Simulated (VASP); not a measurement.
# HfN (Fm-3m) in VASP: further runs

The runs below take HfN through relaxation of cell and atoms, single point, with LDA.

Program: VASP 6.6.1. These are calculated values, not measurements. Logs are shortened: lines on timing, memory, paths and dates and some standing lists are left out, and cuts for length are marked.

### 1 The cell of the first run

It takes space group Fm-3m (No. 225, cubic). The conventional cell has a = 4.469 Å, b = 4.469 Å, c = 4.469 Å, α = 90.00°, β = 90.00°, γ = 90.00°. Hf (site symmetry m-3m) has 6 N at 2.23 Å within 3.0 Å. N (site symmetry m-3m) has 6 Hf at 2.23 Å within 3.0 Å.

### 2 Relaxation of cell and atoms, LDA, target pressure -1 GPa, at which the enthalpy is minimised

File INCAR:

```
SYSTEM = HfN
ALGO     = Normal         ! electronic algorithm
EDIFF    = 1E-7           ! SCF threshold, eV
EDIFFG   = -0.001         ! ionic threshold
ENCUT    = 600            ! plane-wave cutoff, eV
GGA_COMPAT= .False.      
IBRION   = 2              ! ionic algorithm
ISIF     = 3              ! what is computed and relaxed
ISMEAR   = -1             ! smearing method
LASPH    = .True.         ! aspherical terms in the spheres
LCHARG   = .False.        ! write CHGCAR
LREAL    = .False.        ! projectors in reciprocal space
LWAVE    = .False.        ! write WAVECAR
NELM     = 120            ! most SCF steps
NELMIN   = 4            
NSW      = 80             ! ionic steps
PREC     = Accurate       ! precision mode
PSTRESS  = -10.0        
SIGMA    = 0.15           ! smearing width, eV
```

File KPOINTS:

```
k-points
0
Gamma
  16 16 16
  0 0 0
```

File POSCAR:

```
HfN
1.0
    0.0000000000      2.2343731849      2.2343731849
    2.2343731849      0.0000000000      2.2343731849
    2.2343731849      2.2343731849      0.0000000000
Hf N
1 1
Direct
    0.0000000000      0.0000000000      0.0000000000
    0.5000000000      0.5000000000      0.5000000000
```

Potentials or basis: VASP PAW LDA potentials, release 64 (Hf_pv, N).

Started as:

```bash
$ cat potpaw_LDA.64/Hf_pv/POTCAR potpaw_LDA.64/N/POTCAR > POTCAR
$ mpirun -np 1 vasp_std > vasp.out
```

OUTCAR:

```text
SYSTEM = HfN
   EDIFF = 1E-7
   EDIFFG = -0.001
   ENCUT = 600
   IBRION = 2
   ISIF = 3
   ISMEAR = -1
   LASPH = .True.
   LREAL = .False.
   NELM = 120
   NELMIN = 4
   NSW = 80
   PREC = Accurate
   PSTRESS = -10.0

 ion  position               nearest neighbor table
   1  0.000  0.000  0.000-   2 2.23   2 2.23   2 2.23   2 2.23   2 2.23   2 2.23
   2  0.500  0.500  0.500-   1 2.23   1 2.23   1 2.23   1 2.23   1 2.23   1 2.23

  LATTYP: Found a face centered cubic cell.
 ALAT       =     4.4687463698

  Lattice vectors:

 A1 = (   0.0000000000,   2.2343731849,   2.2343731849)
 A2 = (   2.2343731849,   0.0000000000,   2.2343731849)
 A3 = (   2.2343731849,   2.2343731849,   0.0000000000)

Analysis of symmetry for initial positions (statically):
=====================================================================
 Subroutine PRICEL returns:
 Original cell was already a primitive cell.

 Routine SETGRP: Setting up the symmetry group for a
 face centered cubic supercell.

 Subroutine GETGRP returns: Found 48 space group operations
 (whereof 48 operations were pure point group operations)
 out of a pool of 48 trial point group operations.

The static configuration has the point symmetry O_h .

Analysis of symmetry for dynamics (positions and initial velocities):
=====================================================================
 Subroutine PRICEL returns:
 Original cell was already a primitive cell.

 Routine SETGRP: Setting up the symmetry group for a
 face centered cubic supercell.

 Subroutine GETGRP returns: Found 48 space group operations
 (whereof 48 operations were pure point group operations)
 out of a pool of 48 trial point group operations.

The dynamic configuration has the point symmetry O_h .

 Subroutine INISYM returns: Found 48 space group operations
 (whereof 48 operations are pure point group operations),
 and found     1 'primitive' translations

----------------------------------------------------------------------------------------

                                     Primitive cell

  volume of cell :      22.3099

  direct lattice vectors                    reciprocal lattice vectors
     0.000000000  2.234373185  2.234373185    -0.223776406  0.223776406  0.223776406
     2.234373185  0.000000000  2.234373185     0.223776406 -0.223776406  0.223776406
     2.234373185  2.234373185  0.000000000     0.223776406  0.223776406 -0.223776406

  length of vectors
     3.159880861  3.159880861  3.159880861     0.387592104  0.387592104  0.387592104

  position of ions in fractional coordinates (direct lattice)
     0.000000000  0.000000000  0.000000000
     0.500000000  0.500000000  0.500000000

  ion indices of the primitive-cell ions
   primitive index   ion index
                 1           1
                 2           2

----------------------------------------------------------------------------------------

 KPOINTS: k-points

Automatic generation of k-mesh.
 Grid dimensions read from file:
 generate k-points for:   16   16   16

 Generating k-lattice:

  Cartesian coordinates                     Fractional coordinates (reciprocal lattice)
    -0.013986025  0.013986025  0.013986025     0.062500000  0.000000000  0.000000000
     0.013986025 -0.013986025  0.013986025     0.000000000  0.062500000  0.000000000
     0.013986025  0.013986025 -0.013986025     0.000000000  0.000000000  0.062500000

  Length of vectors
     0.024224506  0.024224506  0.024224506

  Shift w.r.t. Gamma in fractional coordinates (k-lattice)
     0.000000000  0.000000000  0.000000000

 Subroutine IBZKPT returns following result:
 ===========================================

 Found    145 irreducible k-points:

 Following reciprocal coordinates:
            Coordinates               Weight
  0.000000  0.000000  0.000000      1.000000
  0.062500  0.000000  0.000000      8.000000
  0.125000  0.000000  0.000000      8.000000
  0.187500  0.000000  0.000000      8.000000
  0.250000  0.000000  0.000000      8.000000
  0.312500  0.000000  0.000000      8.000000
[... 16 lines left out ...]
 -0.125000  0.062500  0.000000     24.000000
 -0.062500  0.062500  0.000000     12.000000
 [... further k-points ...]
   k-points           NKPTS =    145   k-points in BZ     NKDIM =    145   number of bands    NBANDS=     11
   number of dos      NEDOS =    301   number of ions     NIONS =      2
   total plane-waves  NPLWV =  21952
   dimension x,y,z NGX =    28 NGY =   28 NGZ =   28
   dimension x,y,z NGXF=    56 NGYF=   56 NGZF=   56
   ions per type =               1   1
   NGX,Y,Z   is equivalent  to a cutoff of  14.73, 14.73, 14.73 a.u.
   NGXF,Y,Z  is equivalent  to a cutoff of  29.46, 29.46, 29.46 a.u.
 SYSTEM =  HfN
   PREC   = accura    normal or accurate (medium, high low for compatibility)
   ISTART =      0    job   : 0-new  1-cont  2-samecut
   ICHARG =      2    charge: 1-file 2-atom 10-const
   ISPIN  =      1    spin polarized calculation?
   LNONCOLLINEAR =      F non collinear calculations
   LSORBIT =      F    spin-orbit coupling
   LASPH  =      T    aspherical Exc in radial PAW
   ENCUT  =  600.0 eV  44.10 Ry    6.64 a.u.   6.31  6.31  6.31*2*pi/ulx,y,z
   NELM   =    120;   NELMIN=  4; NELMDL= -5     # of ELM steps
   EDIFF  = 0.1E-06   stopping-criterion for ELM
   LREAL  =      F    real-space projection
   EDIFFG = -.1E-02   stopping-criterion for IOM
   NSW    =     80    number of steps for IOM
   IBRION =      2    ionic relax: 0-MD 1-quasi-New 2-CG
   NFREE  =      1    steps in history (QN), initial steepest desc. (CG)
   ISIF   =      3    stress and relaxation
   ISYM   =      2    0-nonsym 1-usesym 2-fastsym
   POTIM  = 0.5000    time-step for ionic-motion
   TEBEG  =    0.0;   TEEND  =   0.0 temperature during run
   PSTRESS=  -10.0 pullay stress
   NELECT =      15.0000    total number of electrons
   NUPDOWN=      -1.0000    fix difference up-down
   EMIN   =  10.00;   EMAX   =-10.00  energy-range for DOS
   EFERMI =   0.00;   METHOD = LEGACY
   ISMEAR =    -1;   SIGMA  =   0.15  broadening in eV -4-tet -1-fermi 0-gaus
   EFERMI_NEDOS =   21; number of points for ismear=-14 and -15
   IALGO  =     38    algorithm
   IMIX   =      4    mixing-type and parameters
     AMIX     =   0.40;   BMIX     =  1.00
     AMIX_MAG =   1.60;   BMIX_MAG =  1.00
  volume/ion in A,a.u.               =      11.15        75.28
  Fermi-wavevector in a.u.,A,eV,Ry     =   1.434188  2.710223 27.985774  2.056896
  Thomas-Fermi vector in A             =   2.553624
   LORBIT       =      0    0 simple, 1 ext, 2 COOP (PROOUT), +10 PAW based schemes
   GGA     = CA    functional components
   LHFCALC =     F    Hartree Fock is set to
   AEXX    =    0.0000 exact exchange contribution
   IVDW    =     0    specifies the selected vdW correction
   LEPSILON=     F    determine dielectric tensor
   LRPA    =     F    only Hartree local field effects (RPA)
 conjugate gradient relaxation of ions
 non-spin polarized calculation
  energy-cutoff  :      600.00
  volume of cell :       22.31
 maximum number of plane-waves:       757
 NGX is ok and might be reduce to    28

--------------------------------------- Ionic step        1  -------------------------------------------

 number of electron      15.0000001 magnetization

 Free energy of the ion-electron system (eV)
  ---------------------------------------------------
  ext. energy  EPLUGINS =         0.00000000
  ---------------------------------------------------
  free energy    TOTEN  =       -23.89211849 eV

  energy without entropy =      -23.85031664  energy(sigma->0) =      -23.87121756

------------------------ aborting loop because EDIFF is reached ----------------------------------------

  FORCE on cell =-STRESS in cart. coord.  units (eV):
  Direction    XX          YY          ZZ          XY          YZ          ZX
  --------------------------------------------------------------------------------------
  -------------------------------------------------------------------------------------
  Total       -0.1761580     -0.1761580     -0.1761580      0.0000000      0.0000000      0.0000000
  in kB      -12.6507387    -12.6507387    -12.6507387      0.0000000      0.0000000      0.0000000
  external PRESSURE =      -2.6507387 kB  Pullay stress =     -10.0000000 kB
[... 61 lines left out ...]
  enthalpy is  TOTEN    =       -24.0313134726 eV   P V=       -0.1388756238

--------------------------------------- Ionic step        3  -------------------------------------------

 number of electron      15.0000001 magnetization

 Free energy of the ion-electron system (eV)
  ---------------------------------------------------
  ext. energy  EPLUGINS =         0.00000000
  ---------------------------------------------------
  free energy    TOTEN  =       -23.89225635 eV

  energy without entropy =      -23.85049769  energy(sigma->0) =      -23.87137702

 E-fermi :   8.5019     XC(G=0): -13.1544

 val. band max:        8.4961963564   @ k =  -0.1250   0.0625   0.0000
 cond. band min:       8.5091566521   @ k =   0.3750   0.1250   0.0000
 fundamental gap:      0.0129602957
 Fermi energy:         8.5019216199

 k-point     1 :       0.0000    0.0000    0.0000
  band No.  band energies     occupation
      1     -22.2985      2.00000
      2     -22.2985      2.00000
      3     -22.2985      2.00000
      4      -8.9279      2.00000
      5       5.5154      2.00000
      6       5.5154      2.00000
      7       5.5154      2.00000
      8       8.0933      1.87684
      9       8.0933      1.87684
     10       8.0933      1.87684
     11      10.4954      0.00000
[... 309 lines left out ...]
 k-point    24 :      -0.0625    0.0625    0.0000
  band No.  band energies     occupation
      1     -22.4112      2.00000
      2     -22.3264      2.00000
      3     -22.3004      2.00000
      4      -8.6679      2.00000
      5       4.4767      2.00000
      6       4.8006      2.00000
      7       5.1395      2.00000
      8       8.2741      1.64077
      9       8.2842      1.62051
     10       8.7469      0.32675
     11      10.7499      0.00000

 [... further k-points ...]

------------------------ aborting loop because EDIFF is reached ----------------------------------------

  FORCE on cell =-STRESS in cart. coord.  units (eV):
  Direction    XX          YY          ZZ          XY          YZ          ZX
  --------------------------------------------------------------------------------------
  -------------------------------------------------------------------------------------
  Total       -0.1390975     -0.1390975     -0.1390975     -0.0000000      0.0000000     -0.0000000
  in kB       -9.9979939     -9.9979939     -9.9979939     -0.0000000      0.0000000     -0.0000000
  external PRESSURE =       0.0020061 kB  Pullay stress =     -10.0000000 kB
[... 17 lines left out ...]
  FREE ENERGIE OF THE ION-ELECTRON SYSTEM (eV)
  ---------------------------------------------------
  free  energy   TOTEN  =       -23.8922563492 eV

  energy  without entropy=      -23.8504976917  energy(sigma->0) =      -23.87137702

  enthalpy is  TOTEN    =       -24.0313818022 eV   P V=       -0.1391254530

 reached required accuracy - stopping structural energy minimisation
```

Wall time 2.6 min (1 thread of Intel Xeon 8481C, shared host); peak memory 0.18 GiB.

What came out:

* Free energy: -23.8923 eV
* Relaxed volume: 11.15 Å³/atom
* Relaxed cell: a = 3.159 Å, b = 3.159 Å, c = 3.159 Å, α = 60.00°, β = 60.00°, γ = 60.00°
* Space group after relaxing (to 0.1 Å): Fm-3m (No. 225)
* Energy change on relaxing (the run minimises the enthalpy): -0.1 meV/atom
* Ionic steps: 3
* Pressure after relaxing: -1.0 GPa
* Band gap on the k mesh: zero (an odd number of electrons rules out a gap without spin polarisation)

Step by step:
```
step  energy change (eV)  largest force (eV/Å)  pressure (GPa)  volume (Å³)
   1              0.0000                0.0000           -1.27        22.31
   2             -0.0003                0.0000           -0.45        22.25
   3             -0.0001                0.0000           -1.00        22.29
```

Final structure:
```cif
data_structure
_symmetry_space_group_name_H-M 'P 1'
_symmetry_Int_Tables_number 1
_cell_length_a 3.1590
_cell_length_b 3.1590
_cell_length_c 3.1590
_cell_angle_alpha 60.000
_cell_angle_beta 60.000
_cell_angle_gamma 60.000
_cell_volume 22.29
loop_
_atom_site_label
_atom_site_type_symbol
_atom_site_fract_x
_atom_site_fract_y
_atom_site_fract_z
_atom_site_occupancy
Hf1 Hf 0.00000 0.00000 0.00000 1
N1 N 0.50000 0.50000 0.50000 1
```

Levels at points of the mesh, in eV from the Fermi level:
```csv
k point,band 4,band 5,band 6,band 7,band 8,band 9,band 10,band 11
"(0.00, 0.00, 0.00)",-17.43,-2.99,-2.99,-2.99,-0.41,-0.41,-0.41,1.99
"(0.50, 0.00, 0.00)",-14.41,-9.03,-6.32,-6.32,3.43,3.84,3.84,4.74
"(0.50, 0.50, 0.00)",-16.31,-5.28,-3.97,-3.61,-3.61,4.23,5.76,5.76
```

Caveat: the cell is relaxed towards a set pressure, so the run minimises the enthalpy, not the energy; spin-orbit coupling is left out, which moves the levels of the heavy elements; an odd number of electrons without spin polarisation forces a metal; a magnetic or distorted state may lie lower.

### 3 Single point, LDA

This run uses another cell than the first one, of 10.94 Å³/atom.

File INCAR:

```
SYSTEM = HfN
PREC = Accurate
ENCUT = 600
EDIFF = 1E-6
ISMEAR = -1
SIGMA = 0.15
LREAL = .False.
LASPH = .True.
NELM = 120
ALGO = Normal
ISIF = 2
LWAVE = .False.
LCHARG = .False.
GGA = CA
NBANDS = 14
GGA_COMPAT = .False.
```

File KPOINTS:

```
Automatic mesh
0
Gamma
  16 16 16
  0 0 0
```

File POSCAR:

```
HfN
1.0
    0.0000000000      2.2201622231      2.2201622231
    2.2201622231      0.0000000000      2.2201622231
    2.2201622231      2.2201622231      0.0000000000
Hf N
1 1
Direct
    0.0000000000      0.0000000000      0.0000000000
    0.5000000000      0.5000000000      0.5000000000
```

Potentials or basis: VASP PAW LDA potentials, release 64 (Hf_pv, N).

Started as:

```bash
$ cat potpaw_LDA.64/Hf_pv/POTCAR potpaw_LDA.64/N/POTCAR > POTCAR
$ mpirun -np 1 vasp_std > vasp.out
```

Wall time 1.7 min (1 thread of Intel Xeon (Emerald Rapids), shared host); peak memory 0.19 GiB.

It converged, with:

| Quantity | Value |
| --- | --- |
| Free energy | -23.8872 eV |
| Pressure | 4.8 GPa |
| Band gap on the k mesh | zero (an odd number of electrons rules out a gap without spin polarisation) |

Levels at points of the mesh, in eV from the Fermi level:
```csv
k point,band 6,band 7,band 8,band 9,band 10,band 11
"(0.00, 0.00, 0.00)",-3.01,-3.01,-0.42,-0.42,-0.42,2.04
"(0.50, 0.00, 0.00)",-6.42,-6.42,3.52,3.94,3.94,4.84
"(0.50, 0.50, 0.00)",-4.06,-3.62,-3.62,4.33,5.91,5.91
```

Caveat: the cell stands under pressure; spin-orbit coupling is left out, which moves the levels of the heavy elements; an odd number of electrons without spin polarisation forces a metal; a magnetic or distorted state may lie lower.

### 4 Single point, LDA

This run uses another cell than the first one, of 11.53 Å³/atom.

File INCAR:

```
SYSTEM = HfN
PREC = Accurate
ENCUT = 600
EDIFF = 1E-6
ISMEAR = 0
SIGMA = 0.1
LREAL = .False.
LASPH = .True.
NELM = 120
ALGO = Normal
ISIF = 2
LWAVE = .False.
LCHARG = .True.
LELF = .True.
LVHAR = .True.
NBANDS = 14
GGA_COMPAT = .False.
```

File KPOINTS:

```
Automatic mesh
0
Gamma
  8 8 8
  0 0 0
```

File POSCAR:

```
HfN
1.0
    0.0000000000      2.2590000000      2.2590000000
    2.2590000000      0.0000000000      2.2590000000
    2.2590000000      2.2590000000      0.0000000000
Hf N
1 1
Direct
    0.0000000000      0.0000000000      0.0000000000
    0.5000000000      0.5000000000      0.5000000000
```

Started as:

```bash
$ cat potpaw_LDA.64/Hf_pv/POTCAR potpaw_LDA.64/N/POTCAR > POTCAR
$ mpirun -np 1 vasp_std > vasp.out
```

Wall time 9.6 s (1 thread of Intel Xeon 8481C, shared host); peak memory 0.15 GiB.

It converged, with:

```yaml
Free_energy: -23.8272 eV
Pressure: -10.4 GPa
Band_gap_on_the_k_mesh: zero (an odd number of electrons rules out a gap without spin polarisation)
```

Levels at points of the mesh, in eV from the Fermi level:
```csv
k point,band 4,band 5,band 6,band 7,band 8,band 9,band 10,band 11,band 12,band 13
"(0.00, 0.00, 0.00)",-17.21,-2.92,-2.92,-2.92,-0.38,-0.38,-0.38,1.92,1.92,2.01
"(0.50, 0.00, 0.00)",-14.39,-8.82,-6.13,-6.13,3.29,3.67,3.67,4.57,8.83,8.83
"(0.50, 0.50, 0.00)",-16.09,-5.27,-3.81,-3.58,-3.58,4.05,5.50,5.50,5.68,7.96
```

Caveat: the cell stands under tension; spin-orbit coupling is left out, which moves the levels of the heavy elements; an odd number of electrons without spin polarisation forces a metal; a magnetic or distorted state may lie lower.

### 5 Summary

```tsv
task	cell	k mesh	smearing	gap on the mesh (eV)	pressure (GPa)
relaxation of cell and atoms	relaxed to -1 GPa from a = 3.160 Å, angles 60.0°, 2 atoms	16 × 16 × 16	fermi-dirac 0.15 eV	none	-1.0
single point	a = 3.140 Å, angles 60.0°, 2 atoms	16 × 16 × 16	fermi-dirac 0.15 eV	none	4.8
single point	a = 3.195 Å, angles 60.0°, 2 atoms	8 × 8 × 8	gaussian 0.1 eV	none	-10.4
```

Alike in all rows: level LDA; potentials or basis VASP PAW LDA potentials, release 64 (Hf_pv, N); no spin polarisation; cutoff (eV) 600.

Caveats: spin-orbit coupling is left out, which moves the levels of the heavy elements; an odd number of electrons without spin polarisation forces a metal; a magnetic or distorted state may lie lower; the cell is relaxed towards a set pressure, so the run minimises the enthalpy, not the energy (at least some runs); the cell stands under pressure (at least some runs); the cell stands under tension (at least some runs).

Total energies depend on the potentials used, so only differences within one code and one set of settings carry meaning.

The gap in the log of VASP goes by the Fermi energy; the results here count the filled bands.